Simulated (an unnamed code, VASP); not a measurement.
# Two plane-wave programs on Rh

```
Rh
1.0
     2.50229    0.00000    0.00000
    -1.25114    2.16704    0.00000
     0.00000    0.00000    5.27494
Rh
2
Direct
  0.66667 0.33333 0.75000
  0.33333 0.66667 0.25000
```

Alike in both runs: task single point; functional r2SCAN; k mesh 24 × 24 × 12; occupations gaussian, width 0.15 eV; no spin polarisation.

|  | VASP | unnamed code |
| --- | --- | --- |
| version | VASP 6.6.1 | unnamed code |
| potentials or method | VASP PAW PBE potentials, release 64 (Rh_pv) | scalar-relativistic, plane waves, PAW |
| plane-wave cutoff (eV) | 520 | 500 |
| valence electrons in the cell | 30 | 34 |

|  | VASP | unnamed code | unnamed code less VASP |
| --- | --- | --- | --- |
| gap on the k mesh at the Fermi level (eV) | none | none | - |
| pressure (GPa) | 13.8 | 12.6 | -1.24 |
| traceless stress, the component that is largest in VASP (GPa) | -47.70 | -46.87 | +0.823 |

VASP's potentials were made for PBE, not for r2SCAN. A gap of «none» marks a metal or a gap that the smearing closes. VASP's potentials hold 30 valence electrons a cell and the unnamed code's 34, so a difference there can come from the potentials and not from the codes.

How long it took:

|  | VASP | unnamed code |
| --- | --- | --- |
| wall time | not given | 22 s |
| run on | 1 core | 1 thread |
| processor | Intel Xeon 6975P-C (Granite Rapids) | Intel Xeon Platinum 8259CL (Skylake/Cascade Lake) |
| launch command | `mpirun -np 1 vasp_std > vasp.out` | `dft run input.yaml --threads 1 --pin off --max-ram 2560MiB --backend cpu --events-out ev --progress --plain --runs-dir out` |

Each time is that of a single run on a host shared with other jobs, which can slow it. A time includes anything else that the run computed. The unnamed code was a development build. These times show the scale of the cost.
